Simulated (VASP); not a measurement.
# K2Li2C (P4/mmm) in VASP: further runs

Runs on K2Li2C. Level: PBE. Tasks: single point, relaxation of cell and atoms.

Everything below comes from runs of VASP 6.6.1. Logs are shortened: lines on timing, memory, paths and dates and some standing lists are left out, and cuts for length are marked.

## (1) The cell of the first run

The structure is tetragonal, space group P4/mmm (No. 123). The conventional cell has a = 4.151 Å, b = 4.151 Å, c = 7.521 Å, α = 90.00°, β = 90.00°, γ = 90.00°. K (site symmetry 4mm) has 1 C at 2.05 Å within 2.7 Å. Within 2.7 Å of Li (site symmetry mmm) lie 2 C at 2.08 Å. Within 2.7 Å of C (site symmetry 4/mmm) lie 2 K at 2.05 Å and 4 Li at 2.08 Å.

The cell was generated, and may not be a known phase.

## (2) Single point, PBE

Contents of INCAR:

```
  PREC = Accurate
  ENCUT = 520
  EDIFF = 1E-6
  ISMEAR = 0
  SIGMA = 0.1
  LREAL = F
  LASPH = T
  NELM = 60
  ALGO = Normal
  ISIF = 2
  LWAVE = F
  LCHARG = F
  GGA = PE
  NBANDS = 22
```

Contents of KPOINTS:

```
regular mesh
0
Gamma
  4 4 2
```

Contents of POSCAR:

```
K2Li2C
1.0
    4.1505652300      0.0000000000      0.0000000000
    0.0000000000      4.1505652300      0.0000000000
    0.0000000000      0.0000000000      7.5210343100
K Li C
2 2 1
Direct
    0.0000000000      0.0000000000      0.2278172100
    0.0000000000      0.0000000000      0.7721827900
    0.0000000000      0.5000000000      0.5000000000
    0.5000000000      0.0000000000      0.5000000000
    0.0000000000      0.0000000000      0.5000000000
```

Potentials or basis: VASP PAW PBE potentials, release 64 (K_sv, Li_sv, C).

On the command line:

```
cat potpaw_PBE.64/K_sv/POTCAR potpaw_PBE.64/Li_sv/POTCAR potpaw_PBE.64/C/POTCAR > POTCAR
mpirun -np 1 vasp_std > vasp.out
```

OUTCAR:

```text
PREC = Accurate
   ENCUT = 520
   EDIFF = 1E-6
   ISMEAR = 0
   LREAL = F
   LASPH = T
   NELM = 60
   ISIF = 2
   GGA = PE

 ion  position               nearest neighbor table
   1  0.000  0.000  0.228-   5 2.05   4 2.92   3 2.92   3 2.92   4 2.92   2 3.43
   2  0.000  0.000  0.772-   5 2.05   4 2.92   3 2.92   3 2.92   4 2.92   1 3.43
   3  0.000  0.500  0.500-   5 2.08   5 2.08   1 2.92   1 2.92   2 2.92   2 2.92
   4  0.500  0.000  0.500-   5 2.08   5 2.08   1 2.92   1 2.92   2 2.92   2 2.92
   5  0.000  0.000  0.500-   1 2.05   2 2.05   3 2.08   4 2.08   3 2.08   4 2.08

  LATTYP: Found a simple tetragonal cell.
 ALAT       =     4.1505652300
 C/A-ratio  =     1.8120506228

  Lattice vectors:

 A1 = (   4.1505652300,   0.0000000000,   0.0000000000)
 A2 = (   0.0000000000,   4.1505652300,   0.0000000000)
 A3 = (   0.0000000000,   0.0000000000,   7.5210343100)

Analysis of symmetry for initial positions (statically):
=====================================================================
 Subroutine PRICEL returns:
 Original cell was already a primitive cell.

 Routine SETGRP: Setting up the symmetry group for a
 simple tetragonal supercell.

 Subroutine GETGRP returns: Found 16 space group operations
 (whereof 16 operations were pure point group operations)
 out of a pool of 16 trial point group operations.

The static configuration has the point symmetry D_4h.

Analysis of symmetry for dynamics (positions and initial velocities):
=====================================================================
 Subroutine PRICEL returns:
 Original cell was already a primitive cell.

 Routine SETGRP: Setting up the symmetry group for a
 simple tetragonal supercell.

 Subroutine GETGRP returns: Found 16 space group operations
 (whereof 16 operations were pure point group operations)
 out of a pool of 16 trial point group operations.

The dynamic configuration has the point symmetry D_4h.

 Subroutine INISYM returns: Found 16 space group operations
 (whereof 16 operations are pure point group operations),
 and found     1 'primitive' translations

----------------------------------------------------------------------------------------

                                     Primitive cell

  volume of cell :     129.5663

  direct lattice vectors                    reciprocal lattice vectors
     4.150565230  0.000000000  0.000000000     0.240931041  0.000000000  0.000000000
     0.000000000  4.150565230  0.000000000     0.000000000  0.240931041  0.000000000
     0.000000000  0.000000000  7.521034310     0.000000000  0.000000000  0.132960436

  length of vectors
     4.150565230  4.150565230  7.521034310     0.240931041  0.240931041  0.132960436

  position of ions in fractional coordinates (direct lattice)
     0.000000000  0.000000000  0.227817210
     0.000000000  0.000000000  0.772182790
     0.000000000  0.500000000  0.500000000
     0.500000000  0.000000000  0.500000000
     0.000000000  0.000000000  0.500000000

  ion indices of the primitive-cell ions
   primitive index   ion index
                 1           1
                 2           2
                 3           3
                 4           4
                 5           5

----------------------------------------------------------------------------------------

 KPOINTS: regular mesh

Automatic generation of k-mesh.
 Grid dimensions read from file:
 generate k-points for:    4    4    2

 Generating k-lattice:

  Cartesian coordinates                     Fractional coordinates (reciprocal lattice)
     0.060232760  0.000000000  0.000000000     0.250000000  0.000000000  0.000000000
     0.000000000  0.060232760  0.000000000     0.000000000  0.250000000  0.000000000
     0.000000000  0.000000000  0.066480218     0.000000000  0.000000000  0.500000000

  Length of vectors
     0.060232760  0.060232760  0.066480218

  Shift w.r.t. Gamma in fractional coordinates (k-lattice)
     0.000000000  0.000000000  0.000000000

 Subroutine IBZKPT returns following result:
 ===========================================

 Found     12 irreducible k-points:

 Following reciprocal coordinates:
            Coordinates               Weight
  0.000000  0.000000  0.000000      1.000000
  0.250000  0.000000  0.000000      4.000000
  0.500000  0.000000  0.000000      2.000000
  0.250000  0.250000  0.000000      4.000000
  0.500000  0.250000  0.000000      4.000000
  0.500000  0.500000  0.000000      1.000000
  0.000000  0.000000  0.500000      1.000000
  0.250000  0.000000  0.500000      4.000000
  0.500000  0.000000  0.500000      2.000000
  0.250000  0.250000  0.500000      4.000000
  0.500000  0.250000  0.500000      4.000000
  0.500000  0.500000  0.500000      1.000000
   k-points           NKPTS =     12   k-points in BZ     NKDIM =     12   number of bands    NBANDS=     22
   number of dos      NEDOS =    301   number of ions     NIONS =      5
   total plane-waves  NPLWV =  57344
   dimension x,y,z NGX =    32 NGY =   32 NGZ =   56
   dimension x,y,z NGXF=    64 NGYF=   64 NGZF=  112
   ions per type =               2   2   1
   NGX,Y,Z   is equivalent  to a cutoff of  12.82, 12.82, 12.38 a.u.
   NGXF,Y,Z  is equivalent  to a cutoff of  25.63, 25.63, 24.76 a.u.
 SYSTEM =  unknown system
   PREC   = accura    normal or accurate (medium, high low for compatibility)
   ISTART =      0    job   : 0-new  1-cont  2-samecut
   ICHARG =      2    charge: 1-file 2-atom 10-const
   ISPIN  =      1    spin polarized calculation?
   LNONCOLLINEAR =      F non collinear calculations
   LSORBIT =      F    spin-orbit coupling
   LASPH  =      T    aspherical Exc in radial PAW
   ENCUT  =  520.0 eV  38.22 Ry    6.18 a.u.   7.72  7.72 13.98*2*pi/ulx,y,z
   NELM   =     60;   NELMIN=  2; NELMDL= -5     # of ELM steps
   EDIFF  = 0.1E-05   stopping-criterion for ELM
   LREAL  =      F    real-space projection
   EDIFFG = 0.1E-04   stopping-criterion for IOM
   NSW    =      0    number of steps for IOM
   IBRION =     -1    ionic relax: 0-MD 1-quasi-New 2-CG
   NFREE  =      0    steps in history (QN), initial steepest desc. (CG)
   ISIF   =      2    stress and relaxation
   ISYM   =      2    0-nonsym 1-usesym 2-fastsym
   POTIM  = 0.5000    time-step for ionic-motion
   TEBEG  =    0.0;   TEEND  =   0.0 temperature during run
   PSTRESS=    0.0 pullay stress
   NELECT =      28.0000    total number of electrons
   NUPDOWN=      -1.0000    fix difference up-down
   EMIN   =  10.00;   EMAX   =-10.00  energy-range for DOS
   EFERMI =   0.00;   METHOD = LEGACY
   ISMEAR =     0;   SIGMA  =   0.10  broadening in eV -4-tet -1-fermi 0-gaus
   EFERMI_NEDOS =   21; number of points for ismear=-14 and -15
   IALGO  =     38    algorithm
   IMIX   =      4    mixing-type and parameters
     AMIX     =   0.40;   BMIX     =  1.00
     AMIX_MAG =   1.60;   BMIX_MAG =  1.00
  volume/ion in A,a.u.               =      25.91       174.87
  Fermi-wavevector in a.u.,A,eV,Ry     =   0.982419  1.856503 13.131628  0.965147
  Thomas-Fermi vector in A             =   2.113500
   LORBIT       =      0    0 simple, 1 ext, 2 COOP (PROOUT), +10 PAW based schemes
   GGA     = PE    functional components
   LHFCALC =     F    Hartree Fock is set to
   AEXX    =    0.0000 exact exchange contribution
   IVDW    =     0    specifies the selected vdW correction
   LEPSILON=     F    determine dielectric tensor
   LRPA    =     F    only Hartree local field effects (RPA)
 non-spin polarized calculation
 Gauss-broadening in eV      SIGMA  =   0.10
  energy-cutoff  :      520.00
  volume of cell :      129.57
 maximum number of plane-waves:      3516
 NGX is ok and might be reduce to    32

 number of electron      27.9999994 magnetization

 Free energy of the ion-electron system (eV)
  ---------------------------------------------------
  ext. energy  EPLUGINS =         0.00000000
  ---------------------------------------------------
  free energy    TOTEN  =        -9.63084169 eV

  energy without entropy =       -9.62522172  energy(sigma->0) =       -9.62803170

 E-fermi :   1.1144     XC(G=0):  -7.1034

 val. band max:        1.1032566194   @ k =   0.5000   0.5000   0.5000
 cond. band min:       1.1312970234   @ k =   0.5000   0.5000   0.5000
 fundamental gap:      0.0280404039
 Fermi energy:         1.1144091566

 k-point     1 :       0.0000    0.0000    0.0000
  band No.  band energies     occupation
      1     -44.5423      2.00000
      2     -44.5188      2.00000
      3     -30.1353      2.00000
      4     -30.0956      2.00000
      5     -14.6565      2.00000
      6     -13.9879      2.00000
[... 14 lines left out ...]
     21       7.0536      0.00000
     22       7.3140      0.00000

 k-point     2 :       0.2500    0.0000    0.0000
  band No.  band energies     occupation
      1     -44.5388      2.00000
      2     -44.5223      2.00000
      3     -30.1317      2.00000
      4     -30.0919      2.00000
      5     -14.6534      2.00000
      6     -13.9811      2.00000
[... 14 lines left out ...]
     21       6.2771      0.00000
     22       6.9153      0.00000

 k-point     3 :       0.5000    0.0000    0.0000
  band No.  band energies     occupation
      1     -44.5305      2.00000
      2     -44.5304      2.00000
      3     -30.1282      2.00000
      4     -30.0882      2.00000
      5     -14.6503      2.00000
      6     -13.9742      2.00000
[... 14 lines left out ...]
     21       5.3108      0.00000
     22       6.5485      0.00000

 k-point     4 :       0.2500    0.2500    0.0000
  band No.  band energies     occupation
      1     -44.5363      2.00000
      2     -44.5246      2.00000
      3     -30.1282      2.00000
      4     -30.0882      2.00000
      5     -14.6509      2.00000
      6     -13.9744      2.00000
[... 14 lines left out ...]
     21       6.0282      0.00000
     22       6.0525      0.00000

 k-point     5 :       0.5000    0.2500    0.0000
  band No.  band energies     occupation
      1     -44.5304      2.00000
      2     -44.5304      2.00000
      3     -30.1247      2.00000
      4     -30.0845      2.00000
      5     -14.6484      2.00000
      6     -13.9677      2.00000
[... 14 lines left out ...]
     21       5.4549      0.00000
     22       5.7382      0.00000

 k-point     6 :       0.5000    0.5000    0.0000
  band No.  band energies     occupation
      1     -44.5303      2.00000
      2     -44.5303      2.00000
      3     -30.1212      2.00000
      4     -30.0809      2.00000
      5     -14.6464      2.00000
      6     -13.9611      2.00000
[... 14 lines left out ...]
     21       4.5430      0.00000
     22       5.7449      0.00000

 k-point     7 :       0.0000    0.0000    0.5000
  band No.  band energies     occupation
      1     -44.5423      2.00000
      2     -44.5189      2.00000
      3     -30.1275      2.00000
      4     -30.1036      2.00000
      5     -14.4110      2.00000
      6     -14.2725      2.00000
[... 14 lines left out ...]
     21       6.3698      0.00000
     22       6.3698      0.00000

 k-point     8 :       0.2500    0.0000    0.5000
  band No.  band energies     occupation
      1     -44.5388      2.00000
      2     -44.5222      2.00000
      3     -30.1236      2.00000
      4     -30.1002      2.00000
      5     -14.4108      2.00000
      6     -14.2628      2.00000
[... 14 lines left out ...]
     21       6.2745      0.00000
     22       6.3599      0.00000

 k-point     9 :       0.5000    0.0000    0.5000
  band No.  band energies     occupation
      1     -44.5305      2.00000
      2     -44.5304      2.00000
      3     -30.1197      2.00000
      4     -30.0968      2.00000
      5     -14.4106      2.00000
      6     -14.2531      2.00000
[... 14 lines left out ...]
     21       5.5191      0.00000
     22       6.3672      0.00000

 k-point    10 :       0.2500    0.2500    0.5000
  band No.  band energies     occupation
      1     -44.5363      2.00000
      2     -44.5246      2.00000
      3     -30.1197      2.00000
      4     -30.0968      2.00000
      5     -14.4111      2.00000
      6     -14.2534      2.00000
[... 14 lines left out ...]
     21       5.1539      0.00000
     22       5.3300      0.00000

 k-point    11 :       0.5000    0.2500    0.5000
  band No.  band energies     occupation
      1     -44.5304      2.00000
      2     -44.5303      2.00000
      3     -30.1158      2.00000
      4     -30.0935      2.00000
      5     -14.4113      2.00000
      6     -14.2440      2.00000
[... 14 lines left out ...]
     21       5.0818      0.00000
     22       5.9332      0.00000

 k-point    12 :       0.5000    0.5000    0.5000
  band No.  band energies     occupation
      1     -44.5302      2.00000
      2     -44.5302      2.00000
      3     -30.1120      2.00000
      4     -30.0901      2.00000
      5     -14.4121      2.00000
      6     -14.2349      2.00000
[... 14 lines left out ...]
     21       6.4872      0.00000
     22       6.5013      0.00000

------------------------ aborting loop because EDIFF is reached ----------------------------------------

  FORCE on cell =-STRESS in cart. coord.  units (eV):
  Direction    XX          YY          ZZ          XY          YZ          ZX
  --------------------------------------------------------------------------------------
  -------------------------------------------------------------------------------------
  Total        1.6276862      1.6276862     20.5542432      0.0000000      0.0000000      0.0000000
  in kB       20.1274704     20.1274704    254.1674999      0.0000000      0.0000000      0.0000000
  external PRESSURE =      98.1408136 kB  Pullay stress =       0.0000000 kB

 VOLUME and BASIS-vectors are now :
 -----------------------------------------------------------------------------
  energy-cutoff  :      520.00
  volume of cell :      129.57
      direct lattice vectors                 reciprocal lattice vectors
     4.150565230  0.000000000  0.000000000     0.240931041  0.000000000  0.000000000
     0.000000000  4.150565230  0.000000000     0.000000000  0.240931041  0.000000000
     0.000000000  0.000000000  7.521034310     0.000000000  0.000000000  0.132960436

 POSITION                                       TOTAL-FORCE (eV/Angst)
 -----------------------------------------------------------------------------------
      0.00000      0.00000      1.71342         0.000000      0.000000     -4.629294
      0.00000      0.00000      5.80761        -0.000000      0.000000      4.629294
      0.00000      2.07528      3.76052         0.000000     -0.000000      0.000000
      2.07528      0.00000      3.76052         0.000000     -0.000000      0.000000
      0.00000      0.00000      3.76052         0.000000     -0.000000      0.000000
 -----------------------------------------------------------------------------------
    total drift:                                0.000000      0.000000      0.000000

  FREE ENERGIE OF THE ION-ELECTRON SYSTEM (eV)
  ---------------------------------------------------
  free  energy   TOTEN  =        -9.6308416884 eV

  energy  without entropy=       -9.6252217189  energy(sigma->0) =       -9.62803170
```

It took 22 s on 1 thread of Intel Xeon Platinum 8488C (Sapphire Rapids), shared host; peak memory 0.23 GiB.

What came out:

```
Free energy            : -9.6308 eV
Largest force          : 4.629 eV/Å
Band gap on the k mesh : zero (bands 14 and 15 overlap by 1.12 eV)
```

Forces in eV/Å, atoms in the order of the input:
```
K    0.000  0.000 -4.629
K    0.000  0.000  4.629
Li   0.000  0.000  0.000
Li   0.000  0.000  0.000
C    0.000  0.000  0.000
```

Caveat: the k points lie up to 0.42 Å⁻¹ apart, too coarse for converged energies and pressures of a metal; the cutoff is under 1.25 times the usual one of these potentials, so pressure, stress and relaxed cells hold a basis-set (Pulay) error; forces of over 1 eV/Å act on the atoms, so gaps and moduli don't describe the material at rest.

(Continued in part 2 of 3.)

The gap in the log of VASP goes by the Fermi energy; the results here count the filled bands.